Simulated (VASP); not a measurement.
Wanted: the native input for a VASP 6.6.1 run.

```yaml
Task: single point
Functional: PBE
Potentials_or_basis: VASP PAW PBE potentials, release 64 (Ga_d, O)
Cutoff: 600 eV
k_mesh: 4 × 4 × 4
Occupations: fermi-dirac, width 0.05 eV
Spin: no spin polarisation
Dipole_correction: no
Further_INCAR_settings: ALGO = Normal; EDIFF = 1e-06; NBANDS = 55
```

The structure of Ga2O3 lies in POSCAR:

```
Ga2O3
1.0
    2.4912496600      1.4383236600      4.4776700000
   -2.4912496600      1.4383236600      4.4776700000
    0.0000000000     -2.8766473200      4.4776700000
Ga O
4 6
Direct
    0.3275383300      0.3730255000      0.4339260900
    0.1226850000      0.1996506100      0.1309869800
    0.6575711600      0.6681613400      0.6067828300
    0.8117986800      0.8606050300      0.8644208700
    0.5719675800      0.9374977000      0.2597667500
    0.2931015800      0.5446146900      0.8991745800
    0.9691647800      0.1972850700      0.5753189600
    0.4882741500      0.0028275800      0.7620414600
    0.7493726300      0.4250905300      0.0293894900
    0.0085261100      0.7912419500      0.4381919900
```

The input as run:

INCAR

```
SYSTEM = Ga2O3
PREC     = Accurate       ! precision mode
ENCUT    = 600            ! plane-wave cutoff, eV
EDIFF    = 1E-6           ! SCF threshold, eV
ISMEAR   = -1             ! smearing method
SIGMA    = 0.05           ! smearing width, eV
LREAL    = .FALSE.        ! projectors in reciprocal space
LASPH    = .TRUE.         ! aspherical terms in the spheres
NELM     = 120            ! most SCF steps
ALGO     = Normal         ! electronic algorithm
ISIF     = 2              ! what is computed and relaxed
LWAVE    = .FALSE.        ! write WAVECAR
LCHARG   = .FALSE.        ! write CHGCAR
GGA      = PE             ! functional
NBANDS   = 55             ! bands
GGA_COMPAT= .FALSE.
```

KPOINTS

```
Automatic mesh
0
G
  4 4 4
  0 0 0
```

Potentials or basis: VASP PAW PBE potentials, release 64 (Ga_d, O).

Run with:

```console
$ cat potpaw_PBE.64/Ga_d/POTCAR potpaw_PBE.64/O/POTCAR > POTCAR
$ mpirun -np 1 vasp_std > vasp.out
```

It gave:

| Item | Value |
| --- | --- |
| Pressure | 21.4 GPa |
| Largest force | 6.679 eV/Å |
| Band gap on the k mesh | 1.80 eV |

Caveat: the stress differs along the axes, from 16 to 26 GPa; forces of over 1 eV/Å act on the atoms, so gaps and moduli don't describe the material at rest.

Run time: 7.8 min on 1 thread of Oxide Virtual Turin-like Processor (shared host), peak memory 0.37 GiB.
